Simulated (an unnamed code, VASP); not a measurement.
RbCl in VASP and in the unnamed code

```
Rb Cl
1.0
     0.00000    3.28049    3.28049
     3.28049    0.00000    3.28049
     3.28049    3.28049    0.00000
Rb Cl
1 1
Direct
  0.50000 0.50000 0.50000
  0.00000 0.00000 0.00000
```

Alike in both runs: task single point; functional PBEsol; k mesh 10 × 10 × 10; occupations gaussian, width 0.05 eV; no spin polarisation.

```csv
,VASP,unnamed code
version,VASP 6.6.1,unnamed code
potentials or method,"VASP PAW PBE potentials, release 64 (Rb_sv, Cl)","scalar-relativistic, plane waves, PAW"
plane-wave cutoff (eV),500,420
valence electrons in the cell,16,16
```

```csv
,VASP,unnamed code,unnamed code less VASP
gap on the k mesh at the Fermi level (eV),4.87,4.87,+0.004
least direct gap on the mesh (eV),4.87,4.87,+0.004
pressure (GPa),-0.1,-0.1,-0.01
```

VASP's potentials were made for PBE, not for PBEsol. The functional is the same, so the differences come from potentials, cutoffs and numerics.

How long it took:

|  | VASP | unnamed code |
| --- | --- | --- |
| wall time | not given | 1.1 s |
| run on | 1 core | 8 threads |
| processor | Intel Xeon 8259CL | Intel Xeon 6975P-C (Granite Rapids) |
| launch command | `mpirun -np 1 vasp_std > vasp.out` | `dft run input.yaml --threads 8 --pin off --max-ram 15360MiB --backend cpu --events-out ev --progress --plain --runs-dir out` |

Each time is that of a single run on a shared host, so it is rough. A time includes anything else that the run computed. The unnamed code was a development build.
